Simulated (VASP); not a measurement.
# HfC in VASP: further runs, part 2 of 2

VASP 6.6.1.

## (3) Single point, PBEsol (13.33 Å³/atom)

This run uses another cell than the first one, of 13.33 Å³/atom.

INCAR

```
ALGO = Normal ; EDIFF = 1E-6
ENCUT = 520 ; GGA = PS
ISIF = 2 ; ISMEAR = 0
LASPH = True ; LCHARG = False
LREAL = False ; LWAVE = False
NBANDS = 14 ; NELM = 60
PREC = Accurate ; SIGMA = 0.05
```

KPOINTS

```
k-points
0
Gamma
  12 12 10
```

POSCAR

```
HfC
1.0
    3.2517312236      0.0000000000      0.0000000000
   -1.6258656118      2.8160818459      0.0000000000
    0.0000000000      0.0000000000      2.9124279071
Hf C
1 1
Direct
    0.0000000000      0.0000000000      0.0000000000
    0.6666666667      0.3333333333      0.5000000000
```

Potentials or basis: VASP PAW PBE potentials, release 64 (Hf_pv, C).

Started as:

```bash
cat potpaw_PBE.64/Hf_pv/POTCAR potpaw_PBE.64/C/POTCAR > POTCAR
mpirun -np 1 vasp_std > vasp.out
```

OUTCAR:

```text
EDIFF = 1E-6
   ENCUT = 520
   GGA = PS
   ISIF = 2
   ISMEAR = 0
   LASPH = True
   LREAL = False
   NELM = 60
   PREC = Accurate

 ion  position               nearest neighbor table
   1  0.000  0.000  0.000-   2 2.38   2 2.38   2 2.38   2 2.38   2 2.38   2 2.38
   2  0.667  0.333  0.500-   1 2.38   1 2.38   1 2.38   1 2.38   1 2.38   1 2.38

  LATTYP: Found a hexagonal cell.
 ALAT       =     3.2517312236
 C/A-ratio  =     0.8956545627

  Lattice vectors:

 A1 = (   3.2517312236,   0.0000000000,   0.0000000000)
 A2 = (  -1.6258656118,   2.8160818459,   0.0000000000)
 A3 = (   0.0000000000,   0.0000000000,   2.9124279071)

Analysis of symmetry for initial positions (statically):
=====================================================================
 Subroutine PRICEL returns:
 Original cell was already a primitive cell.

 Routine SETGRP: Setting up the symmetry group for a
 hexagonal supercell.

 Subroutine GETGRP returns: Found 12 space group operations
 (whereof 12 operations were pure point group operations)
 out of a pool of 24 trial point group operations.

The static configuration has the point symmetry D_3h.

Analysis of symmetry for dynamics (positions and initial velocities):
=====================================================================
 Subroutine PRICEL returns:
 Original cell was already a primitive cell.

 Routine SETGRP: Setting up the symmetry group for a
 hexagonal supercell.

 Subroutine GETGRP returns: Found 12 space group operations
 (whereof 12 operations were pure point group operations)
 out of a pool of 24 trial point group operations.

The dynamic configuration has the point symmetry D_3h.

 Subroutine INISYM returns: Found 12 space group operations
 (whereof 12 operations are pure point group operations),
 and found     1 'primitive' translations

----------------------------------------------------------------------------------------

                                     Primitive cell

  volume of cell :      26.6695

  direct lattice vectors                    reciprocal lattice vectors
     3.251731224  0.000000000  0.000000000     0.307528492  0.177551658  0.000000000
    -1.625865612  2.816081846  0.000000000     0.000000000  0.355103315  0.000000000
     0.000000000  0.000000000  2.912427907     0.000000000  0.000000000  0.343356139

  length of vectors
     3.251731224  3.251731224  2.912427907     0.355103315  0.355103315  0.343356139

  position of ions in fractional coordinates (direct lattice)
     0.000000000  0.000000000  0.000000000
     0.666666667  0.333333333  0.500000000

  ion indices of the primitive-cell ions
   primitive index   ion index
                 1           1
                 2           2

----------------------------------------------------------------------------------------

 KPOINTS: k-points

Automatic generation of k-mesh.
 Grid dimensions read from file:
 generate k-points for:   12   12   10

 Generating k-lattice:

  Cartesian coordinates                     Fractional coordinates (reciprocal lattice)
[... 22 lines left out ...]
  0.416667 -0.000000  0.000000      6.000000
[... 16 lines left out ...]
  0.250000 -0.000000  0.100000     12.000000
  0.333333  0.000000  0.100000     12.000000
 [... further k-points ...]
   k-points           NKPTS =    114   k-points in BZ     NKDIM =    114   number of bands    NBANDS=     14
   number of dos      NEDOS =    301   number of ions     NIONS =      2
   total plane-waves  NPLWV =  13824
   dimension x,y,z NGX =    24 NGY =   24 NGZ =   24
   dimension x,y,z NGXF=    48 NGYF=   48 NGZF=   48
   ions per type =               1   1
   NGX,Y,Z   is equivalent  to a cutoff of  12.27, 12.27, 13.70 a.u.
   NGXF,Y,Z  is equivalent  to a cutoff of  24.54, 24.54, 27.40 a.u.
 SYSTEM =  unknown system
   PREC   = accura    normal or accurate (medium, high low for compatibility)
   ISTART =      0    job   : 0-new  1-cont  2-samecut
   ICHARG =      2    charge: 1-file 2-atom 10-const
   ISPIN  =      1    spin polarized calculation?
   LNONCOLLINEAR =      F non collinear calculations
   LSORBIT =      F    spin-orbit coupling
   LASPH  =      T    aspherical Exc in radial PAW
   ENCUT  =  520.0 eV  38.22 Ry    6.18 a.u.   6.05  6.05  5.42*2*pi/ulx,y,z
   NELM   =     60;   NELMIN=  2; NELMDL= -5     # of ELM steps
   EDIFF  = 0.1E-05   stopping-criterion for ELM
   LREAL  =      F    real-space projection
   EDIFFG = 0.1E-04   stopping-criterion for IOM
   NSW    =      0    number of steps for IOM
   IBRION =     -1    ionic relax: 0-MD 1-quasi-New 2-CG
   NFREE  =      0    steps in history (QN), initial steepest desc. (CG)
   ISIF   =      2    stress and relaxation
   ISYM   =      2    0-nonsym 1-usesym 2-fastsym
   POTIM  = 0.5000    time-step for ionic-motion
   TEBEG  =    0.0;   TEEND  =   0.0 temperature during run
   PSTRESS=    0.0 pullay stress
   NELECT =      14.0000    total number of electrons
   NUPDOWN=      -1.0000    fix difference up-down
   EMIN   =  10.00;   EMAX   =-10.00  energy-range for DOS
   EFERMI =   0.00;   METHOD = LEGACY
   ISMEAR =     0;   SIGMA  =   0.05  broadening in eV -4-tet -1-fermi 0-gaus
   EFERMI_NEDOS =   21; number of points for ismear=-14 and -15
   IALGO  =     38    algorithm
   IMIX   =      4    mixing-type and parameters
     AMIX     =   0.40;   BMIX     =  1.00
     AMIX_MAG =   1.60;   BMIX_MAG =  1.00
  volume/ion in A,a.u.               =      13.33        89.99
  Fermi-wavevector in a.u.,A,eV,Ry     =   1.320624  2.495617 23.729206  1.744047
  Thomas-Fermi vector in A             =   2.450437
   LORBIT       =      0    0 simple, 1 ext, 2 COOP (PROOUT), +10 PAW based schemes
   GGA     = PS    functional components
   LHFCALC =     F    Hartree Fock is set to
   AEXX    =    0.0000 exact exchange contribution
   IVDW    =     0    specifies the selected vdW correction
   LEPSILON=     F    determine dielectric tensor
   LRPA    =     F    only Hartree local field effects (RPA)
 non-spin polarized calculation
 Gauss-broadening in eV      SIGMA  =   0.05
  energy-cutoff  :      520.00
  volume of cell :       26.67
 maximum number of plane-waves:       732
   NGX = 13   NGY = 13   NGZ = 11

 number of electron      13.9999999 magnetization

 Free energy of the ion-electron system (eV)
  ---------------------------------------------------
  ext. energy  EPLUGINS =         0.00000000
  ---------------------------------------------------
  free energy    TOTEN  =       -20.60243601 eV

  energy without entropy =      -20.60215480  energy(sigma->0) =      -20.60229540

 E-fermi :   5.2272     XC(G=0): -12.0742

 val. band max:        5.2002169772   @ k =   0.5000  -0.0000   0.1000
 cond. band min:       5.2404159483   @ k =   0.3333   0.0000   0.0000
 fundamental gap:      0.0401989711
 Fermi energy:         5.2272008195

 k-point     1 :       0.0000    0.0000    0.0000
  band No.  band energies     occupation
      1     -24.5004      2.00000
      2     -24.5004      2.00000
      3     -24.0799      2.00000
      4      -6.5642      2.00000
      5       3.6860      2.00000
      6       3.6860      2.00000
      7       4.1074      2.00000
      8       6.9596      0.00000
      9      10.0042      0.00000
     10      11.4388      0.00000
     11      11.4388      0.00000
     12      11.9533      0.00000
     13      11.9533      0.00000
     14      18.7704      0.00000
[... 377 lines left out ...]
      1     -24.9184      2.00000
      2     -24.5885      2.00000
      3     -24.1262      2.00000
      4      -4.6888      2.00000
      5       1.1519      2.00000
      6       4.3954      2.00000
      7       4.8941      2.00000
      8       5.3645      0.00010
      9      10.1468      0.00000
     10      10.4805      0.00000
     11      12.3765      0.00000
     12      12.5130      0.00000
     13      14.8361      0.00000
     14      18.4045      0.00000

 [... further k-points ...]

------------------------ aborting loop because EDIFF is reached ----------------------------------------

  FORCE on cell =-STRESS in cart. coord.  units (eV):
  Direction    XX          YY          ZZ          XY          YZ          ZX
  --------------------------------------------------------------------------------------
  -------------------------------------------------------------------------------------
  Total       -1.3562198     -1.3562198     -1.4474466      0.0000000      0.0000000     -0.0000000
  in kB      -81.4752268    -81.4752268    -86.9556940      0.0000000      0.0000000     -0.0000000
  external PRESSURE =     -83.3020492 kB  Pullay stress =       0.0000000 kB

 VOLUME and BASIS-vectors are now :
 -----------------------------------------------------------------------------
  energy-cutoff  :      520.00
  volume of cell :       26.67
      direct lattice vectors                 reciprocal lattice vectors
     3.251731224  0.000000000  0.000000000     0.307528492  0.177551658  0.000000000
    -1.625865612  2.816081846  0.000000000     0.000000000  0.355103315  0.000000000
     0.000000000  0.000000000  2.912427907     0.000000000  0.000000000  0.343356139

 POSITION                                       TOTAL-FORCE (eV/Angst)
 -----------------------------------------------------------------------------------
      0.00000      0.00000      0.00000        -0.000000      0.000000      0.000000
      1.62587      0.93869      1.45621         0.000000     -0.000000      0.000000
 -----------------------------------------------------------------------------------
    total drift:                               -0.000000      0.000000      0.000000

  FREE ENERGIE OF THE ION-ELECTRON SYSTEM (eV)
  ---------------------------------------------------
  free  energy   TOTEN  =       -20.6024360054 eV

  energy  without entropy=      -20.6021547964  energy(sigma->0) =      -20.60229540
```

OSZICAR:

```text
N       E                     dE             d eps       ncg     rms          rms(c)
DAV:   1     0.261715551780E+02    0.26172E+02   -0.73483E+03  3208   0.947E+02
DAV:   2    -0.222824572369E+02   -0.48454E+02   -0.45729E+02  4178   0.203E+02
DAV:   3    -0.239524900135E+02   -0.16700E+01   -0.16639E+01  3840   0.278E+01
DAV:   4    -0.239612718296E+02   -0.87818E-02   -0.87811E-02  3816   0.251E+00
DAV:   5    -0.239613403882E+02   -0.68559E-04   -0.68558E-04  3846   0.193E-01    0.497E+01
DAV:   6    -0.207847044078E+02    0.31766E+01   -0.12746E+01  3534   0.183E+01    0.388E+01
DAV:   7    -0.206412384099E+02    0.14347E+00   -0.79499E-01  4080   0.557E+00    0.250E+01
DAV:   8    -0.206133793320E+02    0.27859E-01   -0.16559E-01  4404   0.274E+00    0.754E+00
DAV:   9    -0.206026400463E+02    0.10739E-01   -0.31852E-02  3750   0.101E+00    0.162E+00
DAV:  10    -0.206024387908E+02    0.20126E-03   -0.11648E-03  4068   0.244E-01    0.887E-02
DAV:  11    -0.206024358748E+02    0.29160E-05   -0.57950E-05  3786   0.596E-02    0.802E-02
DAV:  12    -0.206024360054E+02   -0.13069E-06   -0.28661E-06  4032   0.115E-02
   1 F= -.20602436E+02 E0= -.20602295E+02  d E =-.281209E-03
```

It took 19 s on 1 thread of Intel Xeon Platinum 8259CL at 2.50GHz (Skylake/Cascade Lake), shared host; peak memory 0.17 GiB.

Results:

```
Free energy            : -20.6024 eV
Pressure               : -8.3 GPa
Band gap on the k mesh : 0.04 eV (least direct gap 0.12 eV)
```

Caveat: the cell stands under tension; the PAW data sets were made with another functional, which shifts forces and pressure a little; spin-orbit coupling is left out, which moves the levels of the heavy elements.

## (4) Single point, PBEsol

This run uses another cell than the first one, of 12.82 Å³/atom.

INCAR

```
PREC = Accurate
ENCUT = 520
EDIFF = 1E-7
ISMEAR = 0
SIGMA = 0.05
LREAL = False
LASPH = True
NELM = 60
ALGO = Normal
ISIF = 2
LWAVE = False
LCHARG = False
GGA = PS
NBANDS = 14
```

KPOINTS

```
regular mesh
0
Gamma
  12 12 10
```

POSCAR

```
HfC
1.0
    3.2042974695      0.0000000000     -0.0320429747
   -1.6021487348      2.7750030099      0.0160214873
   -0.0288393504      0.0000000000      2.8839350368
Hf C
1 1
Direct
    0.0000000000      0.0000000000      0.0000000000
    0.6666666667      0.3333333333      0.5000000000
```

Started as:

```bash
cat potpaw_PBE.64/Hf_pv/POTCAR potpaw_PBE.64/C/POTCAR > POTCAR
mpirun -np 1 vasp_std > vasp.out
```

Wall time 72 s (1 thread of Intel Xeon Platinum 8259CL at 2.50GHz (Skylake/Cascade Lake), shared host); peak memory 0.26 GiB.

It converged, with:

```yaml
Free_energy: -20.6338 eV
Pressure: -0.6 GPa
Band_gap_on_the_k_mesh: zero (bands 7 and 8 overlap by 0.06 eV)
```

Stress tensor (GPa, compression positive):
```
-0.50  0.00 -1.47
 0.00 -0.32  0.00
-1.47  0.00 -0.90
```

Levels at points of the mesh, in eV from the Fermi level:
```
           k point  band 5  band 6  band 7  band 8  band 9  band 10
(0.00, 0.00, 0.00)   -1.60   -1.60   -1.21    1.77    5.08     6.43
(0.50, 0.00, 0.00)   -4.90   -0.91   -0.45    0.36    5.68     6.01
(0.00, 0.50, 0.00)   -4.90   -0.89   -0.48    0.36    5.63     6.05
(0.00, 0.00, 0.50)   -6.14   -0.42   -0.42    2.17    2.18     5.42
(0.50, 0.00, 0.50)   -3.99   -2.33   -2.29    1.81    6.71     7.33
(0.00, 0.50, 0.50)   -3.99   -2.33   -2.29    1.80    6.71     7.33
```

Caveat: the PAW data sets were made with another functional, which shifts forces and pressure a little; spin-orbit coupling is left out, which moves the levels of the heavy elements.

## (5) Relaxation of shape and atoms at fixed volume, PBEsol (12.31 Å³/atom)

This run uses another cell than the first one, of 12.31 Å³/atom.

INCAR

```
PREC = Accurate
ENCUT = 600
EDIFF = 1E-6
ISMEAR = 0
SIGMA = 0.05
LREAL = False
LASPH = True
NELM = 100
ALGO = Normal
ISIF = 4
LWAVE = False
LCHARG = False
GGA = PS
IBRION = 2
NSW = 60
EDIFFG = -0.01
```

KPOINTS is that of step 4.

POSCAR

```
HfC
1.0
    3.1584552642      0.0000000000      0.0000000000
   -1.5792276321      2.7353024955      0.0000000000
    0.0000000000      0.0000000000      2.8495278108
Hf C
1 1
Direct
    0.0000000000      0.0000000000      0.0000000000
    0.6666666667      0.3333333333      0.5000000000
```

Started as:

```bash
cat potpaw_PBE.64/Hf_pv/POTCAR potpaw_PBE.64/C/POTCAR > POTCAR
mpirun -np 1 vasp_std > vasp.out
```

It took 46 s on 1 thread of Intel Xeon Platinum 8259CL at 2.50GHz (Skylake/Cascade Lake), shared host; peak memory 0.19 GiB.

It converged, with:

| Property | Result |
| --- | --- |
| Free energy | -20.6066 eV |
| Energy gained by relaxing | 0.0 meV/atom |
| Ionic steps | 3 |
| Pressure after relaxing | 8.7 GPa |
| Band gap on the k mesh | zero (bands 7 and 8 overlap by 0.26 eV) |

Final structure:
```cif
data_structure
_symmetry_space_group_name_H-M 'P 1'
_symmetry_Int_Tables_number 1
_cell_length_a 3.1576
_cell_length_b 3.1576
_cell_length_c 2.8512
_cell_angle_alpha 90.000
_cell_angle_beta 90.000
_cell_angle_gamma 120.000
_cell_volume 24.62
loop_
_atom_site_label
_atom_site_type_symbol
_atom_site_fract_x
_atom_site_fract_y
_atom_site_fract_z
_atom_site_occupancy
Hf1 Hf 0.00000 0.00000 0.00000 1
C1 C 0.66667 0.33333 0.50000 1
```

Levels at points of the mesh, in eV from the Fermi level:
```tsv
k point	band 4	band 5	band 6	band 7	band 8	band 9	band 10	band 11
(0.00, 0.00, 0.00)	-12.20	-1.68	-1.68	-1.33	1.81	5.39	6.73	6.73
(0.50, 0.00, 0.00)	-9.43	-4.99	-0.97	-0.57	0.41	5.90	6.29	6.83
(0.00, 0.00, 0.50)	-8.35	-6.31	-0.46	-0.46	2.21	2.21	5.60	5.60
(0.50, 0.00, 0.50)	-9.34	-4.13	-2.45	-2.32	1.92	7.04	7.70	8.61
```

Caveat: the PAW data sets were made with another functional, which shifts forces and pressure a little; spin-orbit coupling is left out, which moves the levels of the heavy elements.

## (6) Relaxation of shape and atoms at fixed volume, PBEsol (12.57 Å³/atom)

This run uses another cell than the first one, of 12.57 Å³/atom.

INCAR

```
SYSTEM = HfC
PREC     = Accurate       ! precision mode
ENCUT    = 600            ! plane-wave cutoff, eV
EDIFF    = 1E-6           ! SCF threshold, eV
ISMEAR   = 0              ! smearing method
SIGMA    = 0.05           ! smearing width, eV
LREAL    = .FALSE.        ! projectors in reciprocal space
LASPH    = .TRUE.         ! aspherical terms in the spheres
NELM     = 80             ! most SCF steps
ALGO     = Normal         ! electronic algorithm
ISIF     = 4              ! what is computed and relaxed
LWAVE    = .FALSE.        ! write WAVECAR
LCHARG   = .FALSE.        ! write CHGCAR
GGA      = PS             ! functional
IBRION   = 2              ! ionic algorithm
NSW      = 60             ! ionic steps
EDIFFG   = -0.01          ! ionic threshold
```

KPOINTS

```
Automatic mesh
0
G
  12 12 10
  0 0 0
```

POSCAR

```
HfC
1.0
    3.1827914694      0.0000000000      0.0000000000
   -1.5913957347      2.7563782674      0.0000000000
    0.0000000000      0.0000000000      2.8645791849
Hf C
1 1
Direct
    0.0000000000      0.0000000000      0.0000000000
    0.6666666667      0.3333333333      0.5000000000
```

Potentials or basis: VASP PAW PBE potentials, release 64 (Hf_pv, C).

Started as:

```bash
cat potpaw_PBE.64/Hf_pv/POTCAR potpaw_PBE.64/C/POTCAR > POTCAR
mpirun -np 1 vasp_std > vasp.out
```

Wall time 46 s (1 thread of Intel Xeon Platinum 8259CL at 2.50GHz (Skylake/Cascade Lake), shared host); peak memory 0.18 GiB.

It converged, with:

```
Free energy               : -20.6270 eV
Energy gained by relaxing : 0.0 meV/atom
Ionic steps               : 3
Pressure after relaxing   : 3.8 GPa
Band gap on the k mesh    : zero (bands 7 and 8 overlap by 0.17 eV)
```

Final structure:
```
Hf C
1.0
     3.18176    0.00000    0.00000
    -1.59088    2.75548    0.00000
     0.00000    0.00000    2.86644
Hf C
1 1
Direct
  0.00000 0.00000 0.00000
  0.66667 0.33333 0.50000
```

Levels at points of the mesh, in eV from the Fermi level:
```csv
k point,band 3,band 4,band 5,band 6,band 7,band 8,band 9,band 10,band 11
"(0.00, 0.00, 0.00)",-29.05,-12.09,-1.64,-1.64,-1.27,1.80,5.24,6.60,6.60
"(0.50, 0.00, 0.00)",-28.96,-9.40,-4.95,-0.93,-0.51,0.38,5.80,6.13,6.67
"(0.00, 0.00, 0.50)",-29.36,-8.35,-6.22,-0.44,-0.44,2.20,2.20,5.52,5.52
"(0.50, 0.00, 0.50)",-29.51,-9.24,-4.06,-2.39,-2.30,1.86,6.87,7.51,8.40
```

Caveat: the PAW data sets were made with another functional, which shifts forces and pressure a little; spin-orbit coupling is left out, which moves the levels of the heavy elements.

## (7) Overview

| task | cell | cutoff (eV) | gap on the mesh (eV) | pressure (GPa) |
| --- | --- | --- | --- | --- |
| single point | a = 3.228, b = 3.228, c = 2.898 Å, angles 90.0, 90.0, 120.0°, 2 atoms | 520 | none | -4.7 |
| single point | a = 3.252, b = 3.252, c = 2.912 Å, angles 90.0, 90.0, 120.0°, 2 atoms | 520 | 0.04 | -8.3 |
| single point | a = 3.204, b = 3.204, c = 2.884 Å, angles 89.4, 91.1, 120.0°, 2 atoms | 520 | none | -0.6 |
| relaxation of shape and atoms at fixed volume | relaxed from a = 3.158, b = 3.158, c = 2.850 Å, angles 90.0, 90.0, 120.0°, 2 atoms | 600 | none | 8.7 |
| relaxation of shape and atoms at fixed volume | relaxed from a = 3.183, b = 3.183, c = 2.865 Å, angles 90.0, 90.0, 120.0°, 2 atoms | 600 | none | 3.8 |

Alike in all rows: level PBEsol; potentials or basis VASP PAW PBE potentials, release 64 (Hf_pv, C); no spin polarisation; k mesh 12 × 12 × 10; smearing gaussian 0.05 eV.

Caveats: the PAW data sets were made with another functional, which shifts forces and pressure a little; spin-orbit coupling is left out, which moves the levels of the heavy elements; the cell stands under tension (at least some runs).

Absolute energies hang on the potentials; compare differences alone.

The gap in the log of VASP goes by the Fermi energy; the results here count the filled bands.